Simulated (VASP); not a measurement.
Wanted: the native input for a VASP 6.6.1 run.

```
Task                   : single point
Functional             : PBE
Dispersion             : D4
Potentials or basis    : VASP PAW PBE potentials, release 64 (Mg, Se)
Cutoff                 : 600 eV
k mesh                 : 8 × 8 × 8
Occupations            : gaussian, width 0.02 eV
Spin                   : no spin polarisation
Dipole correction      : no
Further INCAR settings : ALGO = Normal; EDIFF = 1e-06; NBANDS = 11
```

The structure of MgSe lies in POSCAR:

```
MgSe
1.0
    0.0000000000      3.0271787612      3.0271787612
    3.0271787612      0.0000000000      3.0271787612
    3.0271787612      3.0271787612      0.0000000000
Mg Se
1 1
Direct
    0.0000000000      0.0000000000      0.0000000000
    0.2500000000      0.2500000000      0.2500000000
```

These files were run (other wordings do the same):

INCAR

```
ALGO = Normal ; EDIFF = 1E-6
ENCUT = 600 ; GGA = PE
GGA_COMPAT = F ; ISIF = 2
ISMEAR = 0 ; IVDW = 13
LASPH = T ; LCHARG = F
LREAL = F ; LWAVE = F
NBANDS = 11 ; NELM = 120
PREC = Accurate ; SIGMA = 0.02
```

KPOINTS

```
k-points
0
Gamma
  8 8 8
```

Potentials or basis: VASP PAW PBE potentials, release 64 (Mg, Se).

Run with:

```sh
$ cat potpaw_PBE.64/Mg/POTCAR potpaw_PBE.64/Se/POTCAR > POTCAR
$ mpirun -np 1 vasp_std > vasp.out
```

Results of the run:

```json
{"Pressure": "-2.8 GPa", "Band gap on the k mesh": "2.41 eV", "Dispersion energy per atom": "-0.218 eV"}
```

Run time: 10 s on 1 thread of AMD EPYC 9R45 96-Core Processor (Zen 5) (shared host), peak memory 0.18 GiB.
